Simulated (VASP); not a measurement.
Wanted: the native input for a VASP 6.6.1 run.

| Item | Value |
| --- | --- |
| Task | single point |
| Functional | PBEsol |
| Potentials or basis | VASP PAW PBE potentials, release 64 (P) |
| Cutoff | 520 eV |
| k mesh | 8 × 1 × 6 |
| Occupations | gaussian, width 0.05 eV |
| Spin | no spin polarisation |
| Dipole correction | no |
| Further INCAR settings | ALGO = Normal; EDIFF = 1e-06; NBANDS = 18 |

The structure of P lies in POSCAR:

```
P
1.0
    3.2843671017      0.0000000000      0.0000000000
    0.0000000000     34.8747470704      0.0000000000
    0.0000000000      0.0000000000      4.4369100789
P
4
Direct
    0.0775060867      0.9769868433      0.5826201292
    0.0000000000      0.0303123764      0.4173798708
    0.5000000000      0.0303123764      0.0826201292
    0.5000000000      0.9696876236      0.9173798708
```

This cell differs from its parent crystal: atom 1 (P) moved +0.360 Å along Cartesian [1 1 0].

These files were run (other wordings do the same):

INCAR

```
SYSTEM = P
  PREC = Accurate
  ENCUT = 520
  EDIFF = 1E-6
  ISMEAR = 0
  SIGMA = 0.05
  LREAL = .False.
  LASPH = .True.
  NELM = 100
  ALGO = Normal
  ISIF = 2
  LWAVE = .False.
  LCHARG = .False.
  GGA = PS
  NBANDS = 18
```

KPOINTS

```
regular mesh
0
Gamma
  8 1 6
  0 0 0
```

Potentials or basis: VASP PAW PBE potentials, release 64 (P).

Command:

```sh
$ cat potpaw_PBE.64/P/POTCAR > POTCAR
$ mpirun -np 1 vasp_std > vasp.out
```

It gave:

```json
{
  "Largest force": "4.376 eV/Å",
  "Band gap on the k mesh": "0.89 eV (least direct gap 0.93 eV)"
}
```

Caveat: the cell differs from its parent crystal (atom 1 (P) moved +0.360 Å along Cartesian [1 1 0]); there is no dipole correction, which matters where the two faces differ; the PAW data sets were made with another functional, which shifts forces and pressure a little.

It took 4.2 min on 1 thread of AMD EPYC 9R45 96-Core Processor (Zen 5) (shared host), peak memory 0.55 GiB.
